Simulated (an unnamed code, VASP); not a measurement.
## NaB4: VASP beside the unnamed code

```
Na B
1.0
    -2.33938    2.33938    2.72697
     2.33938   -2.33938    2.72697
     2.33938    2.33938   -2.72697
Na B
1 4
Cartesian
  0.0000 0.0000 2.7270
  2.3394 0.0000 2.0741
  0.0000 2.3394 2.0741
  0.0000 2.3394 0.6529
  2.3394 0.0000 0.6529
```

Alike in both runs: task relaxation of cell and atoms; functional PBE; k mesh 5 × 5 × 5; occupations gaussian, width 0.2 eV; no spin polarisation.

|  | VASP | unnamed code |
| --- | --- | --- |
| version | VASP 6.6.1 | unnamed code |
| potentials or method | VASP PAW PBE potentials, release 64 (Na_pv, B) | scalar-relativistic, plane waves, PAW |
| plane-wave cutoff (eV) | 500 | 420 |
| valence electrons in the cell | 19 | 21 |

The unnamed code gave:

| Property | Result |
| --- | --- |
| gap on the k mesh at the Fermi level, each at its own relaxed structure (eV) | none |
| relaxed volume (Å³/atom) | 18.26 |
| relaxed length of the cell vector where the two differ most in proportion (Å) | 4.932 |

Question: Which values does VASP return?

Answer: gap on the k mesh at the Fermi level, each at its own relaxed structure (eV): none; relaxed volume (Å³/atom): 18.36; relaxed length of the cell vector where the two differ most in proportion (Å): 4.939.

A gap of «none» marks a metal or a gap that the smearing closes. VASP's potentials hold 19 valence electrons a cell and the unnamed code's 21, so a difference there can come from the potentials and not from the codes.

The k mesh is coarse, so the values compare programs but aren't converged. Noted on VASP's run: the volume moved by over 15 %.

Run times:

- unnamed code: 14 s of wall time on 1 thread of an Arm Neoverse V1, started by `dft run input.yaml --threads 1 --pin off --max-ram 2560MiB --backend cpu --events-out ev --progress --plain --runs-dir out`.

Each run was timed once on a host shared with other jobs, which can slow it. The unnamed code's time covers its whole relaxation, of 10 steps. The unnamed code was a development build.
